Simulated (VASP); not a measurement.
Set up this calculation in VASP 6.6.1, as the native input.

```yaml
Task: single point
Functional: PBE
Potentials_or_basis: VASP PAW PBE potentials, release 64 (Hf_pv, Si, B)
Cutoff: 500 eV
k_mesh: 5 × 5 × 5
Occupations: gaussian, width 0.2 eV
Spin: no spin polarisation
Dipole_correction: no
Further_INCAR_settings: ALGO = Normal; EDIFF = 1e-06; NBANDS = 24
```

The structure of HfSi2B4 lies in POSCAR:

```
HfSi2B4
1.0
   -2.3808408342      2.3808408342      3.4968159723
    2.3808408342     -2.3808408342      3.4968159723
    2.3808408342      2.3808408342     -3.4968159723
Hf Si B
1 2 4
Direct
    0.5000000000      0.5000000000      0.0000000000
    0.8500155316      0.8500155316      0.0000000000
    0.1499844684      0.1499844684      0.0000000000
    0.7500000000      0.2500000000      0.5000000000
    0.2500000000      0.7500000000      0.5000000000
    0.5000000000      0.0000000000      0.5000000000
    0.0000000000      0.5000000000      0.5000000000
```

The cell was generated, and may not be a known phase.

One way to write it, as run:

INCAR

```
SYSTEM = HfSi2B4
PREC     = Accurate       ! precision mode
ENCUT    = 500            ! plane-wave cutoff, eV
EDIFF    = 1E-6           ! SCF threshold, eV
ISMEAR   = 0              ! smearing method
SIGMA    = 0.2            ! smearing width, eV
LREAL    = .False.        ! projectors in reciprocal space
LASPH    = .True.         ! aspherical terms in the spheres
NELM     = 120            ! most SCF steps
ALGO     = Normal         ! electronic algorithm
ISIF     = 2              ! what is computed and relaxed
LWAVE    = .False.        ! write WAVECAR
LCHARG   = .False.        ! write CHGCAR
GGA      = PE             ! functional
NBANDS   = 24             ! bands
GGA_COMPAT= .False.
```

KPOINTS

```
Automatic mesh
0
Gamma
  5 5 5
  0 0 0
```

Potentials or basis: VASP PAW PBE potentials, release 64 (Hf_pv, Si, B).

Command:

```bash
$ cat potpaw_PBE.64/Hf_pv/POTCAR potpaw_PBE.64/Si/POTCAR potpaw_PBE.64/B/POTCAR > POTCAR
$ mpirun -np 1 vasp_std > vasp.out
```

Results of the run:

```yaml
Pressure: 0.0 GPa
Largest_force: 0.041 eV/Å
Band_gap_on_the_k_mesh: zero (bands 15 and 16 overlap by 3.09 eV)
```

Caveat: spin-orbit coupling is left out, which moves the levels of the heavy elements.

Run time: 38 s on 1 thread of Intel Xeon 8481C (shared host), peak memory 0.22 GiB.
